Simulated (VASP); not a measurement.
Set up this calculation in VASP 6.6.1, as the native input.

* Task: electric field gradients
* Functional: LDA
* Potentials or basis: VASP PAW LDA potentials, release 64 (Tl_d)
* Cutoff: 400 eV
* k mesh: 11 × 11 × 6
* Occupations: fermi-dirac, width 0.05 eV
* Spin: no spin polarisation
* Dipole correction: no
* Further INCAR settings: ALGO = Normal; EDIFF = 1e-08; NBANDS = 20

The structure of Tl lies in POSCAR:

```
Tl
1.0
    3.4559983565      0.0000000000      0.0000000000
   -1.7279991783      2.9929823722      0.0000000000
    0.0000000000      0.0000000000      5.4697500000
Tl
2
Direct
    0.3333333333      0.6666666667      0.2500000000
    0.6666666667      0.3333333333      0.7500000000
```

This cell differs from its parent crystal: zz strain of -1 %.

One way to write it, as run:

INCAR

```
SYSTEM = Tl
ALGO     = Normal         ! electronic algorithm
EDIFF    = 1E-8           ! SCF threshold, eV
ENCUT    = 400            ! plane-wave cutoff, eV
GGA_COMPAT= .FALSE.      
ISIF     = 2              ! what is computed and relaxed
ISMEAR   = -1             ! smearing method
LASPH    = .TRUE.         ! aspherical terms in the spheres
LCHARG   = .FALSE.        ! write CHGCAR
LEFG     = .TRUE.       
LREAL    = .FALSE.        ! projectors in reciprocal space
LWAVE    = .FALSE.        ! write WAVECAR
NBANDS   = 20             ! bands
NELM     = 120            ! most SCF steps
PREC     = Accurate       ! precision mode
SIGMA    = 0.05           ! smearing width, eV
```

KPOINTS

```
k-points
0
G
  11 11 6
  0 0 0
```

Potentials or basis: VASP PAW LDA potentials, release 64 (Tl_d).

Run with:

```console
$ cat potpaw_LDA.64/Tl_d/POTCAR > POTCAR
$ mpirun -np 1 vasp_std > vasp.out
```

Results of the run:

| Item | Value |
| --- | --- |
| Pressure | -1.4 GPa |
| Band gap on the k mesh | zero (bands 13 and 14 overlap by 5.82 eV) |
| Largest electric field gradient by atom | Tl -34.0 V/Å² |

Caveat: the cell differs from its parent crystal (zz strain of -1 %); without QUAD_EFG the Cq values of the log hold for a quadrupole moment of 1 mb, not for the nuclei; spin-orbit coupling is left out, which moves the levels of the heavy elements.

It took 18 s on 1 thread of Intel Xeon 8481C, with other jobs on the host, peak memory 0.16 GiB.
